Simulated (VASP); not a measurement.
Write the native input for VASP 6.6.1 that does the following.

```
Task                   : single point
Functional             : PBE
Dispersion             : D3(BJ)
Potentials or basis    : VASP PAW PBE potentials, release 64 (O)
Cutoff                 : 520 eV
k mesh                 : 1 × 1 × 1
Occupations            : gaussian, width 0.005 eV
Spin                   : collinear spin, ferromagnetic start
Starting moments       : [1.0, 1.0] μB
Dipole correction      : no
Further INCAR settings : ALGO = Normal; EDIFF = 1e-06; NBANDS = 17; ISYM = 0
```

The structure of O2 lies in POSCAR:

```
O
1.0
   15.0000000000      0.0000000000      0.0000000000
    0.0000000000     15.5000000000      0.0000000000
    0.0000000000      0.0000000000     16.0000000000
O
2
Direct
    0.4654534673      0.4990082673      0.4800185935
    0.5345465327      0.5009917327      0.5199814065
```

The input as run:

INCAR

```
SYSTEM = O
PREC = Accurate
ENCUT = 520
EDIFF = 1E-6
ISMEAR = 0
SIGMA = 0.005
LREAL = .FALSE.
LASPH = .TRUE.
NELM = 150
ALGO = Normal
ISIF = 2
LWAVE = .FALSE.
LCHARG = .FALSE.
ISPIN = 2
MAGMOM = 1 1
LORBIT = 11
GGA = PE
IVDW = 12
NBANDS = 17
ISYM = 0
```

KPOINTS

```
regular mesh
0
G
  1 1 1
  0 0 0
```

Potentials or basis: VASP PAW PBE potentials, release 64 (O).

Run with:

```console
$ cat potpaw_PBE.64/O/POTCAR > POTCAR
$ mpirun -np 1 vasp_gam > vasp.out
```

It gave:

```yaml
Largest_force: 1.145 eV/Å
Gap_between_the_frontier_levels: 2.31 eV
Net_moment: 2.00 μB per cell
Site_moments: O +0.81 μB
Valence_electrons_inside_the_program's_atomic_spheres: O 4.91
Dispersion_energy_per_atom: -0.004 eV
```

Caveat: the standard files for N, O and F lose accuracy on very short bonds.

Run time: 7.6 min on 1 thread of Intel(R) Xeon(R) Platinum 8559C (Emerald Rapids) (shared host), peak memory 3.3 GiB.
